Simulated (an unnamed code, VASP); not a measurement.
## Two plane-wave programs on WS2

The input INCAR:

```
SYSTEM = WS2
  ALGO = Normal
  EDIFF = 1E-7
  ENCUT = 520
  GGA = PS
  ISIF = 2
  ISMEAR = 0
  LASPH = .True.
  LCHARG = .True.
  LELF = .True.
  LREAL = .False.
  LVHAR = .True.
  LWAVE = .False.
  NBANDS = 35
  NELM = 80
  PREC = Accurate
  SIGMA = 0.05
```

The input KPOINTS:

```
k-points
0
Gamma
  12 12 2
  0 0 0
```

The input POSCAR:

```
WS2
1.0
    3.1739402409      0.0000000000      0.0000000000
   -1.5869701204      2.7487128787      0.0000000000
    0.0000000000      0.0000000000     12.8084356442
W S
2 4
Direct
    0.3333333333      0.6666666667      0.2500000000
    0.6666666667      0.3333333333      0.7500000000
    0.3333333333      0.6666666667      0.6134192893
    0.6666666667      0.3333333333      0.1134192893
    0.3333333333      0.6666666667      0.8865807107
    0.6666666667      0.3333333333      0.3865807107
```

Input for the unnamed code:

```yaml
crystal:
  lattice:
    - [3.1739402409, 0.0, 0.0]
    - [-1.5869701204, 2.7487128787, 0.0]
    - [0.0, 0.0, 12.8084356442]
  atoms:
    - { symbol: W, position: [0.3333333333, 0.6666666667, 0.25] }
    - { symbol: W, position: [0.6666666667, 0.3333333333, 0.75] }
    - { symbol: S, position: [0.3333333333, 0.6666666667, 0.6134192893] }
    - { symbol: S, position: [0.6666666667, 0.3333333333, 0.1134192893] }
    - { symbol: S, position: [0.3333333333, 0.6666666667, 0.8865807107] }
    - { symbol: S, position: [0.6666666667, 0.3333333333, 0.3865807107] }
basis:
  ecutwfc: 420
kpoints:
  mp_grid: { grid: [12, 12, 2] }
hamiltonian:
  xc: pbesol
  pseudopotentials: { kind: paw, paw: { folder: soft_1 } }
scf:
  occupations: { method: gaussian, width: 0.05 }
output:
  forces: true
  stress: true
  eigenvalues: true
```

Alike in both runs: task single point; functional PBEsol; k mesh 12 × 12 × 2; occupations gaussian, width 0.05 eV; no spin polarisation.

```csv
,VASP,unnamed code
version,VASP 6.6.1,unnamed code
potentials or method,"VASP PAW PBE potentials, release 64 (W_sv, S)","scalar-relativistic, plane waves, PAW"
plane-wave cutoff (eV),520,420
valence electrons in the cell,52,52
```

|  | VASP | unnamed code | unnamed code less VASP |
| --- | --- | --- | --- |
| gap on the k mesh at the Fermi level (eV) | 0.82 | 0.81 | -0.003 |
| least direct gap on the mesh (eV) | 1.66 | 1.66 | -0.004 |
| pressure (GPa) | -17.4 | -17.5 | -0.06 |
| traceless stress, the component that is largest in VASP (GPa) | -11.95 | -11.97 | -0.021 |
| rms of the force components (eV/Å) | 1.412 | 1.418 | +0.0055 |

VASP's potentials were made for PBE, not for PBEsol, and the unnamed code warns of the same on its side. Atom by atom the forces differ by 0.005 eV/Å (rms over components).

Neither program's run includes spin-orbit coupling.

How long it took:

- unnamed code: 8.1 s of wall time on 2 threads of an Arm Neoverse N1, started by `dft run input.yaml --threads 2 --pin off --max-ram 4096MiB --backend cpu --events-out ev --progress --plain --runs-dir out`.

Each time is that of a single run on a host shared with other jobs, which can slow it. A time includes anything else that the run computed. The unnamed code was a development build. These times show the scale of the cost.
